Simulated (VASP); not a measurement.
Input of a VASP 6.6.1 run:

Contents of INCAR:

```
PREC = Accurate
ENCUT = 600
EDIFF = 1E-6
ISMEAR = -1
SIGMA = 0.08
LREAL = False
LASPH = True
NELM = 80
ALGO = Normal
ISIF = 3
LWAVE = False
LCHARG = False
GGA = PE
IBRION = 2
NSW = 60
EDIFFG = -0.005
PSTRESS = 1400.0
```

Contents of KPOINTS:

```
Automatic mesh
0
Gamma
  13 13 4
```

POSCAR

```
Pb
1.0
    2.8485249361      0.0000000000      0.0000000000
   -1.4242624681      2.4668949580      0.0000000000
    0.0000000000      0.0000000000      9.2577060424
Pb
4
Direct
    0.0000000000      0.0000000000      0.0000000000
    0.0000000000      0.0000000000      0.5000000000
    0.3333333333      0.6666666667      0.2500000000
    0.6666666667      0.3333333333      0.7500000000
```

Potentials or basis: VASP PAW PBE potentials, release 64 (Pb_d).

The run is started by

```bash
$ cat potpaw_PBE.64/Pb_d/POTCAR > POTCAR
$ mpirun -np 1 vasp_std > vasp.out
```

Question: What does it give for the relaxed cell?

Answer: a = 2.836 Å, b = 2.836 Å, c = 9.341 Å, α = 90.00°, β = 90.00°, γ = 120.00°.

Question: Predict the band gap on the k mesh.

Answer: Zero (bands 28 and 29 overlap by 11.72 eV).

Question: Estimate the space group after relaxing (to 0.1 Å).

Answer: P6_3/mmc (No. 194).

Question: Estimate the relaxed volume.

Answer: 16.27 Å³/atom.

Final structure:
```yaml
crystal:
  lattice:
    - [2.83625, 0.00000, 0.00000]
    - [-1.41812, 2.45626, 0.00000]
    - [0.00000, 0.00000, 9.34128]
  atoms:
    - { symbol: Pb, position: [0.00000, 0.00000, 0.00000] }
    - { symbol: Pb, position: [0.00000, 0.00000, 0.50000] }
    - { symbol: Pb, position: [0.33333, 0.66667, 0.25000] }
    - { symbol: Pb, position: [0.66667, 0.33333, 0.75000] }
```

Caveat: the cell is relaxed towards a set pressure, so the run minimises the enthalpy, not the energy; spin-orbit coupling is left out, which moves the levels of the heavy elements.

The PBE cell relaxation behind this (4 atoms in its input) needed 5.6 min on one MPI rank of Intel Xeon Platinum 8488C (Sapphire Rapids). The host was shared with other jobs, which can slow a run.
